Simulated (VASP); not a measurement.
**BP: single point with r2SCAN**

The system is BP.

```
B P
1.0
     0.00000    2.27408    2.27408
     2.27408    0.00000    2.27408
     2.27408    2.27408    0.00000
B P
1 1
Direct
  0.00000 0.00000 0.00000
  0.25000 0.25000 0.25000
```

```
Program             : VASP 6.6.1
Task                : single point
Functional          : r2SCAN
Potentials or basis : VASP PAW PBE potentials, release 64 (B, P)
Cutoff              : 550 eV
k mesh              : 10 × 10 × 10
Occupations         : gaussian, width 0.02 eV
Spin                : no spin polarisation
```

The pressure is -1.8 GPa. The band gap on the k mesh is 1.46 eV (least direct gap 3.63 eV).

Levels at points of the mesh, in eV from the valence-band top:
```csv
k point,band 1,band 2,band 3,band 4,band 5,band 6,band 7,band 8,band 9
"(0.00, 0.00, 0.00)",-16.20,0.00,0.00,0.00,3.63,3.63,3.63,7.90,12.35
"(0.50, 0.00, 0.00)",-12.73,-9.45,-1.86,-1.86,4.10,5.03,5.03,10.89,15.44
"(0.50, 0.50, 0.00)",-11.07,-9.09,-4.32,-4.32,1.55,1.92,13.00,13.00,16.31
```

Run time: 59 s on 1 thread of Intel Xeon 8481C, on a shared host, peak memory 0.16 GiB.

Caveat: the PAW data sets were made with another functional, which shifts forces and pressure a little. A k mesh can miss the band edges.
